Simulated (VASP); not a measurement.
# Si2Ni: relaxation of cell and atoms with PBE+U

Crystal: Si2Ni.

```
CELL_PARAMETERS angstrom
0.00000 2.70300 2.70300
2.70300 0.00000 2.70300
2.70300 2.70300 0.00000
ATOMIC_POSITIONS crystal
Ni 0.00000 0.00000 0.00000
Si 0.75000 0.75000 0.75000
Si 0.25000 0.25000 0.25000
```

```yaml
Program: VASP 6.6.1
Task: relaxation of cell and atoms
Functional: PBE
Potentials_or_basis: VASP PAW PBE potentials, release 64 (Ni_sv_GW, Si)
Cutoff: 690 eV
k_mesh: 9 × 9 × 9
Occupations: fermi-dirac, width 0.05 eV
Spin: collinear spin, ferromagnetic start
Starting_moments: "[1.0, 0.0, 0.0] μB"
Hubbard_terms: Ni d U = 5.0 eV
Dipole_correction: no
Further_INCAR_settings: ALGO = Normal; EDIFF = 1e-07; IBRION = 2; EDIFFG = -0.01; NSW = 60; ISIF = 3
```

```json
{"Relaxed volume": "13.40 Å³/atom", "Relaxed cell": "a = 3.845 Å, b = 3.845 Å, c = 3.845 Å, α = 60.00°, β = 60.00°, γ = 60.00°", "Space group after relaxing (to 0.1 Å)": "Fm-3m (No. 225)", "Energy gained by relaxing": "1.9 meV/atom", "Ionic steps": "3", "Pressure after relaxing": "0.0 GPa", "Band gap on the k mesh": "zero (filled and empty bands overlap)", "Net moment": "0.00 μB per cell", "Valence electrons inside the program's atomic spheres": "Ni 16.66; Si 1.58"}
```

Step by step:
```csv
step,energy change (eV),largest force (eV/Å),pressure (GPa),volume (Å³)
1,0.0000,0.0000,2.66,39.50
2,-0.0021,0.0000,-2.02,40.76
3,-0.0057,0.0000,0.01,40.19
```

Final structure:
```cif
data_structure
_symmetry_space_group_name_H-M 'P 1'
_symmetry_Int_Tables_number 1
_cell_length_a 3.8449
_cell_length_b 3.8449
_cell_length_c 3.8449
_cell_angle_alpha 60.000
_cell_angle_beta 60.000
_cell_angle_gamma 60.000
_cell_volume 40.19
loop_
_atom_site_label
_atom_site_type_symbol
_atom_site_fract_x
_atom_site_fract_y
_atom_site_fract_z
_atom_site_occupancy
Ni1 Ni 0.00000 0.00000 0.00000 1
Si1 Si 0.75000 0.75000 0.75000 1
Si2 Si 0.25000 0.25000 0.25000 1
```

Levels at points of the mesh, in eV from the Fermi level:
Spin up:
```
           k point  band 11  band 12  band 13  band 14  band 15  band 16
(0.00, 0.00, 0.00)    -0.40     1.69     1.69     1.69     2.49     2.49
```
Spin down:
| k point | band 9 | band 10 | band 11 | band 12 | band 13 | band 14 | band 15 | band 16 | band 17 | band 18 |
| --- | --- | --- | --- | --- | --- | --- | --- | --- | --- | --- |
| (0.00, 0.00, 0.00) | -3.88 | -3.88 | -0.40 | 1.69 | 1.69 | 1.69 | 2.49 | 2.49 | 2.49 | 4.73 |

Eigenvalues of the final occupation matrices:
| site | spin | trace | eigenvalues |
| --- | --- | --- | --- |
| site 1 d | 1 | 4.00 | 0.77 0.77 0.77 0.85 0.85 |
| site 1 d | 2 | 4.00 | 0.77 0.77 0.77 0.85 0.85 |

Wall time 2.9 min on 1 thread of Intel(R) Xeon(R) Platinum 8488C (Sapphire Rapids) (shared host), peak memory 0.3 GiB.

Caveat: the moments typed at the start vanished in this run; the U is typed as a test and isn't derived for this compound. The state reached can hang on the start; a lower one may exist.
